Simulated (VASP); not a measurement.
# TaRu2 (P-62m) in VASP: notebook

TaRu2 is run at these levels: PBE; tasks: single point, relaxation of cell and atoms.

All numbers are computed with VASP 6.6.1; they aren't measurements. Logs are shortened: lines on timing, memory, paths and dates and some standing lists are left out, and cuts for length are marked.

## 1. The cell of the first run

Symmetry: P-62m, No. 189, hexagonal system. The conventional cell has a = 4.803 Å, b = 4.803 Å, c = 4.354 Å, α = 90.00°, β = 90.00°, γ = 120.00°. Within 3.6 Å of Ta (site symmetry -6) lie 9 Ru at 2.70 to 2.77 Å and 3 Ta at 2.77 Å. Within 3.6 Å of Ru (site symmetry -62m) lie 6 Ru at 2.70 Å and 6 Ta at 2.77 Å. Within 3.6 Å of Ru (site symmetry m2m) lie 8 Ru at 2.70 to 2.77 Å and 4 Ta at 2.70 Å.

## 2. Single point, PBE

INCAR reads:

```
  PREC = Accurate
  ENCUT = 520
  EDIFF = 1E-7
  ISMEAR = 0
  SIGMA = 0.1
  LREAL = False
  LASPH = True
  NELM = 100
  ALGO = Normal
  ISIF = 2
  LWAVE = False
  LCHARG = False
  GGA = PE
  NBANDS = 48
```

KPOINTS reads:

```
regular mesh
0
Gamma
  6 6 4
```

POSCAR reads:

```
TaRu2
1.0
    4.8031991200      0.0000000000      0.0000000000
   -2.4015995600      4.1596924500      0.0000000000
    0.0000000000      0.0000000000      4.3543797100
Ta Ru
2 4
Direct
    0.3333333300      0.6666666700      0.0000000000
    0.6666666700      0.3333333300      0.0000000000
    0.0000000000      0.0000000000      0.0000000000
    0.6666666700      0.6666666700      0.5000000000
    0.3333333300      0.0000000000      0.5000000000
    0.0000000000      0.3333333300      0.5000000000
```

Potentials or basis: VASP PAW PBE potentials, release 64 (Ta_pv, Ru_pv).

Launch:

```sh
$ cat potpaw_PBE.64/Ta_pv/POTCAR potpaw_PBE.64/Ru_pv/POTCAR > POTCAR
$ mpirun -np 1 vasp_std > vasp.out
```

OUTCAR:

```text
PREC = Accurate
   ENCUT = 520
   EDIFF = 1E-7
   ISMEAR = 0
   LREAL = False
   LASPH = True
   NELM = 100
   ISIF = 2
   GGA = PE

 ion  position               nearest neighbor table
   1  0.333  0.667  0.000-   5 2.70   5 2.70   6 2.70   6 2.70   4 2.70   4 2.70   2 2.77   3 2.77
                             2 2.77   3 2.77   3 2.77   2 2.77
   2  0.667  0.333  0.000-   6 2.70   6 2.70   5 2.70   5 2.70   4 2.70   4 2.70   1 2.77   3 2.77
                             1 2.77   3 2.77   3 2.77   1 2.77
   3  0.000  0.000  0.000-   4 2.70   6 2.70   4 2.70   6 2.70   5 2.70   5 2.70   1 2.77   2 2.77
                             1 2.77   2 2.77   2 2.77   1 2.77
   4  0.667  0.667  0.500-   3 2.70   3 2.70   2 2.70   2 2.70   1 2.70   1 2.70   6 2.77   5 2.77
                             5 2.77   5 2.77   6 2.77   6 2.77
   5  0.333  0.000  0.500-   1 2.70   1 2.70   3 2.70   3 2.70   2 2.70   2 2.70   6 2.77   4 2.77
                             6 2.77   4 2.77   6 2.77   4 2.77
   6  0.000  0.333  0.500-   3 2.70   3 2.70   2 2.70   2 2.70   1 2.70   1 2.70   4 2.77   5 2.77
                             5 2.77   4 2.77   4 2.77   5 2.77

  LATTYP: Found a hexagonal cell.
 ALAT       =     4.8031991200
 C/A-ratio  =     0.9065582336

  Lattice vectors:

 A1 = (   4.8031991200,   0.0000000000,   0.0000000000)
 A2 = (  -2.4015995600,   4.1596924500,   0.0000000000)
 A3 = (   0.0000000000,   0.0000000000,   4.3543797100)

Analysis of symmetry for initial positions (statically):
=====================================================================
 Subroutine PRICEL returns:
 Original cell was already a primitive cell.

 Routine SETGRP: Setting up the symmetry group for a
 hexagonal supercell.

 Subroutine GETGRP returns: Found 12 space group operations
 (whereof 12 operations were pure point group operations)
 out of a pool of 24 trial point group operations.

The static configuration has the point symmetry D_3h.

Analysis of symmetry for dynamics (positions and initial velocities):
=====================================================================
 Subroutine PRICEL returns:
 Original cell was already a primitive cell.

 Routine SETGRP: Setting up the symmetry group for a
 hexagonal supercell.

 Subroutine GETGRP returns: Found 12 space group operations
 (whereof 12 operations were pure point group operations)
 out of a pool of 24 trial point group operations.

The dynamic configuration has the point symmetry D_3h.

 Subroutine INISYM returns: Found 12 space group operations
 (whereof 12 operations are pure point group operations),
 and found     1 'primitive' translations

----------------------------------------------------------------------------------------

                                     Primitive cell

  volume of cell :      86.9998

  direct lattice vectors                    reciprocal lattice vectors
     4.803199120  0.000000000  0.000000000     0.208194575  0.120201194  0.000000000
    -2.401599560  4.159692450  0.000000000     0.000000000  0.240402388  0.000000000
     0.000000000  0.000000000  4.354379710     0.000000000  0.000000000  0.229653835

  length of vectors
     4.803199120  4.803199114  4.354379710     0.240402388  0.240402388  0.229653835

  position of ions in fractional coordinates (direct lattice)
     0.333333330  0.666666670  0.000000000
     0.666666670  0.333333330  0.000000000
     0.000000000  0.000000000  0.000000000
     0.666666670  0.666666670  0.500000000
     0.333333330  0.000000000  0.500000000
     0.000000000  0.333333330  0.500000000

  ion indices of the primitive-cell ions
   primitive index   ion index
                 1           1
                 2           2
                 3           3
                 4           4
                 5           5
                 6           6

----------------------------------------------------------------------------------------

 KPOINTS: regular mesh

Automatic generation of k-mesh.
 Grid dimensions read from file:
 generate k-points for:    6    6    4

 Generating k-lattice:

  Cartesian coordinates                     Fractional coordinates (reciprocal lattice)
     0.034699096  0.020033532  0.000000000     0.166666667  0.000000000  0.000000000
     0.000000000  0.040067065  0.000000000     0.000000000  0.166666667  0.000000000
     0.000000000  0.000000000  0.057413459     0.000000000  0.000000000  0.250000000

  Length of vectors
     0.040067065  0.040067065  0.057413459

  Shift w.r.t. Gamma in fractional coordinates (k-lattice)
     0.000000000  0.000000000  0.000000000

 Subroutine IBZKPT returns following result:
 ===========================================

 Found     21 irreducible k-points:

 Following reciprocal coordinates:
            Coordinates               Weight
  0.000000  0.000000  0.000000      1.000000
  0.166667 -0.000000  0.000000      6.000000
  0.333333  0.000000  0.000000      6.000000
  0.500000 -0.000000  0.000000      3.000000
  0.166667  0.166667  0.000000      6.000000
  0.333333  0.166667  0.000000     12.000000
[... 13 lines left out ...]
  0.333333  0.166667  0.500000     12.000000
  0.333333  0.333333  0.500000      2.000000
   k-points           NKPTS =     21   k-points in BZ     NKDIM =     21   number of bands    NBANDS=     48
   number of dos      NEDOS =    301   number of ions     NIONS =      6
   total plane-waves  NPLWV =  41472
   dimension x,y,z NGX =    36 NGY =   36 NGZ =   32
   dimension x,y,z NGXF=    72 NGYF=   72 NGZF=   64
   ions per type =               2   4
   NGX,Y,Z   is equivalent  to a cutoff of  12.46, 12.46, 12.22 a.u.
   NGXF,Y,Z  is equivalent  to a cutoff of  24.92, 24.92, 24.43 a.u.
 SYSTEM =  unknown system
   PREC   = accura    normal or accurate (medium, high low for compatibility)
   ISTART =      0    job   : 0-new  1-cont  2-samecut
   ICHARG =      2    charge: 1-file 2-atom 10-const
   ISPIN  =      1    spin polarized calculation?
   LNONCOLLINEAR =      F non collinear calculations
   LSORBIT =      F    spin-orbit coupling
   LASPH  =      T    aspherical Exc in radial PAW
   ENCUT  =  520.0 eV  38.22 Ry    6.18 a.u.   8.93  8.93  8.10*2*pi/ulx,y,z
   NELM   =    100;   NELMIN=  2; NELMDL= -5     # of ELM steps
   EDIFF  = 0.1E-06   stopping-criterion for ELM
   LREAL  =      F    real-space projection
   EDIFFG = 0.1E-05   stopping-criterion for IOM
   NSW    =      0    number of steps for IOM
   IBRION =     -1    ionic relax: 0-MD 1-quasi-New 2-CG
   NFREE  =      0    steps in history (QN), initial steepest desc. (CG)
   ISIF   =      2    stress and relaxation
   ISYM   =      2    0-nonsym 1-usesym 2-fastsym
   POTIM  = 0.5000    time-step for ionic-motion
   TEBEG  =    0.0;   TEEND  =   0.0 temperature during run
   PSTRESS=    0.0 pullay stress
   NELECT =      78.0000    total number of electrons
   NUPDOWN=      -1.0000    fix difference up-down
   EMIN   =  10.00;   EMAX   =-10.00  energy-range for DOS
   EFERMI =   0.00;   METHOD = LEGACY
   ISMEAR =     0;   SIGMA  =   0.10  broadening in eV -4-tet -1-fermi 0-gaus
   EFERMI_NEDOS =   21; number of points for ismear=-14 and -15
   IALGO  =     38    algorithm
   IMIX   =      4    mixing-type and parameters
     AMIX     =   0.40;   BMIX     =  1.00
     AMIX_MAG =   1.60;   BMIX_MAG =  1.00
  volume/ion in A,a.u.               =      14.50        97.85
  Fermi-wavevector in a.u.,A,eV,Ry     =   1.578581  2.983086 33.904622  2.491919
  Thomas-Fermi vector in A             =   2.679091
   LORBIT       =      0    0 simple, 1 ext, 2 COOP (PROOUT), +10 PAW based schemes
   GGA     = PE    functional components
   LHFCALC =     F    Hartree Fock is set to
   AEXX    =    0.0000 exact exchange contribution
   IVDW    =     0    specifies the selected vdW correction
   LEPSILON=     F    determine dielectric tensor
   LRPA    =     F    only Hartree local field effects (RPA)
 non-spin polarized calculation
 Gauss-broadening in eV      SIGMA  =   0.10
  energy-cutoff  :      520.00
  volume of cell :       87.00
 maximum number of plane-waves:      2356
 NGX is ok and might be reduce to    36

 number of electron      78.0000025 magnetization

 Free energy of the ion-electron system (eV)
  ---------------------------------------------------
  ext. energy  EPLUGINS =         0.00000000
  ---------------------------------------------------
  free energy    TOTEN  =       -60.88460075 eV

  energy without entropy =      -60.84827346  energy(sigma->0) =      -60.86643711

 E-fermi :  10.3176     XC(G=0): -13.7289

 val. band max:       10.3170056288   @ k =   0.1667   0.1667   0.2500
 cond. band min:      10.3285651248   @ k =   0.1667  -0.0000   0.5000
 fundamental gap:      0.0115594960
 Fermi energy:        10.3176028333

 k-point     1 :       0.0000    0.0000    0.0000
  band No.  band energies     occupation
      1     -32.4764      2.00000
      2     -32.3167      2.00000
      3     -32.3167      2.00000
      4     -32.2464      2.00000
      5     -32.2452      2.00000
      6     -32.1293      2.00000
[... 40 lines left out ...]
     47      13.0062      0.00000
     48      14.1760      0.00000

 k-point     2 :       0.1667   -0.0000    0.0000
  band No.  band energies     occupation
      1     -32.4684      2.00000
      2     -32.3619      2.00000
      3     -32.3349      2.00000
      4     -32.2379      2.00000
      5     -32.2074      2.00000
      6     -32.0977      2.00000
[... 40 lines left out ...]
     47      13.6277      0.00000
     48      13.8414      0.00000

 k-point     3 :       0.3333    0.0000    0.0000
  band No.  band energies     occupation
      1     -32.4515      2.00000
      2     -32.4116      2.00000
      3     -32.3072      2.00000
      4     -32.2311      2.00000
      5     -32.1891      2.00000
      6     -32.0548      2.00000
[... 40 lines left out ...]
     47      14.0624      0.00000
     48      14.4319      0.00000

 k-point     4 :       0.5000   -0.0000    0.0000
  band No.  band energies     occupation
      1     -32.4425      2.00000
      2     -32.4307      2.00000
      3     -32.2457      2.00000
      4     -32.2287      2.00000
      5     -32.1713      2.00000
      6     -32.1318      2.00000
[... 805 lines left out ...]
     47      13.8924      0.00000
     48      14.1281      0.00000

 k-point    20 :       0.3333    0.1667    0.5000
  band No.  band energies     occupation
      1     -32.5201      2.00000
      2     -32.3298      2.00000
      3     -32.3129      2.00000
      4     -32.3114      2.00000
      5     -32.1925      2.00000
      6     -32.0555      2.00000
[... 40 lines left out ...]
     47      13.8970      0.00000
     48      13.9597      0.00000

 k-point    21 :       0.3333    0.3333    0.5000
  band No.  band energies     occupation
      1     -32.4996      2.00000
      2     -32.3131      2.00000
      3     -32.3131      2.00000
      4     -32.2853      2.00000
      5     -32.2853      2.00000
      6     -32.0486      2.00000
[... 40 lines left out ...]
     47      13.2744      0.00000
     48      13.9194      0.00000

------------------------ aborting loop because EDIFF is reached ----------------------------------------

  FORCE on cell =-STRESS in cart. coord.  units (eV):
  Direction    XX          YY          ZZ          XY          YZ          ZX
  --------------------------------------------------------------------------------------
  -------------------------------------------------------------------------------------
  Total        8.1412575      8.1412574      6.7104453      0.0000000      0.0000000     -0.0000000
  in kB      149.9284188    149.9284183    123.5787541      0.0000000      0.0000000     -0.0000000
  external PRESSURE =     141.1451970 kB  Pullay stress =       0.0000000 kB

 VOLUME and BASIS-vectors are now :
 -----------------------------------------------------------------------------
  energy-cutoff  :      520.00
  volume of cell :       87.00
      direct lattice vectors                 reciprocal lattice vectors
     4.803199120  0.000000000  0.000000000     0.208194575  0.120201194  0.000000000
    -2.401599560  4.159692450  0.000000000     0.000000000  0.240402388  0.000000000
     0.000000000  0.000000000  4.354379710     0.000000000  0.000000000  0.229653835

 POSITION                                       TOTAL-FORCE (eV/Angst)
 -----------------------------------------------------------------------------------
     -0.00000      2.77313      0.00000        -0.000000      0.000000     -0.000000
      2.40160      1.38656      0.00000        -0.000000     -0.000000     -0.000000
      0.00000      0.00000      0.00000        -0.000000      0.000000     -0.000000
      1.60107      2.77313      2.17719         0.364283      0.630957     -0.000000
      1.60107      0.00000      2.17719        -0.728566      0.000000      0.000000
     -0.80053      1.38656      2.17719         0.364283     -0.630957     -0.000000
 -----------------------------------------------------------------------------------
    total drift:                                0.000000      0.000000      0.000000

  FREE ENERGIE OF THE ION-ELECTRON SYSTEM (eV)
  ---------------------------------------------------
  free  energy   TOTEN  =       -60.8846007546 eV

  energy  without entropy=      -60.8482734627  energy(sigma->0) =      -60.86643711
```

Run time: 2.2 min. Hardware: 1 thread of Oxide Virtual Turin-like, shared host; peak memory 0.2 GiB.

What came out:

```yaml
Free_energy: -60.8846 eV
Pressure: 14.1 GPa
Largest_force: 0.729 eV/Å
Band_gap_on_the_k_mesh: zero (bands 39 and 40 overlap by 0.62 eV)
```

Forces in eV/Å, atoms in the order of the input:
```
Ta   0.000  0.000  0.000
Ta   0.000  0.000  0.000
Ru   0.000  0.000  0.000
Ru   0.364  0.631  0.000
Ru  -0.729  0.000  0.000
Ru   0.364 -0.631  0.000
```

Caveat: the k points lie up to 0.36 Å⁻¹ apart, too coarse for converged energies and pressures of a metal; spin-orbit coupling is left out, which moves the levels of the heavy elements.

## 3. Single point, PBE

This run uses another cell than the first one, of 15.22 Å³/atom.

INCAR reads:

```
SYSTEM = TaRu2
ALGO = Fast ; EDIFF = 1E-6
ENCUT = 520 ; GGA = PE
ISIF = 2 ; ISMEAR = 0
LASPH = .True. ; LCHARG = .False.
LREAL = .False. ; LWAVE = .False.
NBANDS = 48 ; NELM = 80
PREC = Accurate ; SIGMA = 0.1
```

KPOINTS reads:

```
k-points
0
Gamma
  6 6 4
  0 0 0
```

POSCAR reads:

```
TaRu2
1.0
    4.8925147991      0.0000000000      0.0000000000
   -2.4462573995      4.2370421044      0.0000000000
    0.0000000000      0.0000000000      4.4041675023
Ta Ru
2 4
Direct
    0.3333333333      0.6666666667      0.0000000000
    0.6666666667      0.3333333333      0.0000000000
    0.0000000000      0.0000000000      0.0000000000
    0.6759477136      0.6759477136      0.5000000000
    0.3240522864      0.0000000000      0.5000000000
    0.0000000000      0.3240522864      0.5000000000
```

Potentials or basis: VASP PAW PBE potentials, release 64 (Ta_pv, Ru_pv).

Launch:

```sh
$ cat potpaw_PBE.64/Ta_pv/POTCAR potpaw_PBE.64/Ru_pv/POTCAR > POTCAR
$ mpirun -np 1 vasp_std > vasp.out
```

Wall time 2.8 min (1 thread of Oxide Virtual Turin-like, shared host); peak memory 0.21 GiB.

It converged, with:

```yaml
Free_energy: -61.1208 eV
Pressure: 0.1 GPa
Largest_force: 0.008 eV/Å
Band_gap_on_the_k_mesh: zero (bands 39 and 40 overlap by 0.40 eV)
```

Forces in eV/Å, atoms in the order of the input:
```
Ta   0.000  0.000  0.000
Ta   0.000  0.000  0.000
Ru   0.000  0.000  0.000
Ru   0.004  0.007  0.000
Ru  -0.008  0.000  0.000
Ru   0.004 -0.007  0.000
```

Stress tensor (GPa, compression positive):
```
0.05 0.00 0.00
0.00 0.05 0.00
0.00 0.00 0.31
```

Levels at points of the mesh, in eV from the Fermi level:
```csv
k point,band 36,band 37,band 38,band 39,band 40,band 41,band 42,band 43
"(0.00, 0.00, 0.00)",-0.81,-0.81,-0.43,-0.43,0.78,0.78,1.66,2.06
"(0.50, 0.00, 0.00)",-0.87,-0.61,-0.29,-0.08,0.27,0.49,0.51,1.15
"(0.00, 0.00, 0.50)",-1.33,-0.93,-0.93,-0.13,-0.13,0.32,0.32,1.75
"(0.50, 0.00, 0.50)",-0.62,-0.57,-0.53,0.01,0.67,0.70,1.60,1.61
```

Caveat: spin-orbit coupling is left out, which moves the levels of the heavy elements.

## 4. Relaxation of cell and atoms, PBE

INCAR reads:

```
ALGO = Fast ; EDIFF = 1E-7
EDIFFG = -0.04 ; ENCUT = 600
GGA = PE ; IBRION = 2
ISIF = 3 ; ISMEAR = 0
LASPH = True ; LCHARG = False
LREAL = False ; LWAVE = False
NELM = 80 ; NSW = 90
PREC = Accurate ; SIGMA = 0.1
```

KPOINTS reads:

```
k-points
0
Gamma
  6 6 4
```

POSCAR reads:

```
TaRu2
1.0
    4.8031991200      0.0000000000      0.0000000000
   -2.4015995600      4.1596924500      0.0000000000
    0.0000000000      0.0000000000      4.3543797100
Ta Ru
2 4
Direct
    0.3333333300      0.6666666700      0.0000000000
    0.6666666700      0.3333333300      0.0000000000
    0.0000000000      0.0000000000      0.0000000000
    0.6666666700      0.6666666700      0.5000000000
    0.3333333300      0.0000000000      0.5000000000
    0.0000000000      0.3333333300      0.5000000000
```

Launch:

```sh
$ cat potpaw_PBE.64/Ta_pv/POTCAR potpaw_PBE.64/Ru_pv/POTCAR > POTCAR
$ mpirun -np 1 vasp_std > vasp.out
```

Wall time 15 min (1 thread of Oxide Virtual Turin-like, shared host); peak memory 0.26 GiB.

It converged, with:

- Free energy: -61.1189 eV
- Relaxed volume: 15.24 Å³/atom
- Relaxed cell: a = 4.896 Å, b = 4.896 Å, c = 4.405 Å, α = 90.00°, β = 90.00°, γ = 120.00°
- Space group after relaxing (to 0.1 Å): P-62m (No. 189)
- Energy gained by relaxing: 38.7 meV/atom
- Ionic steps: 7
- Pressure after relaxing: -0.3 GPa
- Largest force after relaxing: 0.009 eV/Å
- Band gap on the k mesh: zero (bands 39 and 40 overlap by 0.39 eV)

Forces on the atoms (eV/Å):
```
Ta   0.000  0.000  0.000
Ta   0.000  0.000  0.000
Ru   0.000  0.000  0.000
Ru   0.004  0.008  0.000
Ru  -0.009  0.000  0.000
Ru   0.004 -0.008  0.000
```

Stress tensor (GPa, compression positive):
```
-0.42  0.00  0.00
 0.00 -0.42  0.00
 0.00  0.00 -0.01
```

The path:
```
step  energy change (eV)  largest force (eV/Å)  pressure (GPa)  volume (Å³)
   1              0.0000                0.7283           14.11        87.00
   2              0.9052                0.0962          -25.28       104.08
   3             -0.2047                0.4660           -1.24        91.77
   4             -0.2052                0.4760           -0.61        91.55
   5             -0.2275                0.1744           -0.01        91.36
   6             -0.2282                0.1103            0.14        91.32
   7             -0.2324                0.0087           -0.28        91.43
```

Final structure:
```
Ta Ru
1.0
     4.89586    0.00000    0.00000
    -2.44793    4.23994    0.00000
     0.00000    0.00000    4.40457
Ta Ru
2 4
Direct
  0.33333 0.66667 0.00000
  0.66667 0.33333 0.00000
  0.00000 0.00000 0.00000
  0.67591 0.67591 0.50000
  0.32409 0.00000 0.50000
  0.00000 0.32409 0.50000
```

Levels at points of the mesh, in eV from the Fermi level:
```csv
k point,band 35,band 36,band 37,band 38,band 39,band 40,band 41,band 42,band 43,band 44
"(0.00, 0.00, 0.00)",-1.13,-0.80,-0.80,-0.43,-0.43,0.78,0.78,1.67,2.06,2.42
"(0.50, 0.00, 0.00)",-1.07,-0.86,-0.61,-0.29,-0.08,0.27,0.49,0.51,1.15,1.55
"(0.00, 0.00, 0.50)",-1.91,-1.32,-0.93,-0.93,-0.13,-0.13,0.32,0.32,1.75,1.75
"(0.50, 0.00, 0.50)",-0.75,-0.62,-0.57,-0.54,0.01,0.66,0.69,1.60,1.60,1.61
```

Caveat: the k points lie up to 0.36 Å⁻¹ apart in the final cell; spin-orbit coupling is left out, which moves the levels of the heavy elements.

[end of part 1 of 2]

The gap in the log of VASP goes by the Fermi energy; the results here count the filled bands.